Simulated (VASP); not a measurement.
GdVH3:

```
CELL_PARAMETERS angstrom
3.66150 0.00000 0.00000
0.00000 3.66150 0.00000
0.00000 0.00000 3.66150
ATOMIC_POSITIONS crystal
V 0.00000 0.00000 0.00000
H 0.50000 0.00000 0.00000
H 0.00000 0.50000 0.00000
H 0.00000 0.00000 0.50000
Gd 0.50000 0.50000 0.50000
```

| Property | Result |
| --- | --- |
| Program | VASP 6.6.1 |
| Task | relaxation of cell and atoms |
| Functional | revPBE |
| Potentials or basis | VASP PAW PBE potentials, release 64 (V_sv, H, Gd) |
| Cutoff | 600 eV |
| k mesh | 8 × 8 × 8 |
| Occupations | methfessel-paxton, width 0.0479 eV |
| Spin | collinear spin, ferrimagnetic start |
| Starting moments | [0.4, 0.0, 0.0, 0.0, -6.9] μB |

At the start: pressure 2.6 GPa; volume 9.82 Å³/atom.

Problem. How do energy, volume and symmetry change on relaxing?

Solution. Over 3 steps the energy falls by 2.3 meV/atom and the volume is 10.12 Å³/atom (+3.1 %); space group Pm-3m (No. 221, to 0.05 Å); moment 6.00 μB per cell.

The path:
```tsv
step	energy change (eV)	largest force (eV/Å)	pressure (GPa)	volume (Å³)
1	0.0000	0.0000	2.57	49.09
2	-0.0110	0.0000	0.60	50.21
3	-0.0115	0.0000	-0.15	50.60
```

Final structure:
```yaml
crystal:
  lattice:
    - [3.69881, 0.00000, 0.00000]
    - [0.00000, 3.69881, 0.00000]
    - [0.00000, 0.00000, 3.69881]
  atoms:
    - { symbol: V, position: [0.00000, 0.00000, 0.00000] }
    - { symbol: H, position: [0.50000, 0.00000, 0.00000] }
    - { symbol: H, position: [0.00000, 0.50000, 0.00000] }
    - { symbol: H, position: [0.00000, 0.00000, 0.50000] }
    - { symbol: Gd, position: [0.50000, 0.50000, 0.50000] }
```

Caveat: the PAW data sets were made with another functional, which shifts forces and pressure a little; without U or exact exchange the f levels are misplaced, which can close gaps and shift moments and volumes.

The revPBE cell relaxation behind this (5 atoms in its input) needed 10 min on one MPI rank of Intel Xeon Platinum 8259CL (Skylake/Cascade Lake). Command: `mpirun -np 1 vasp_std > vasp.out`. The host was shared with other jobs, which can slow a run.
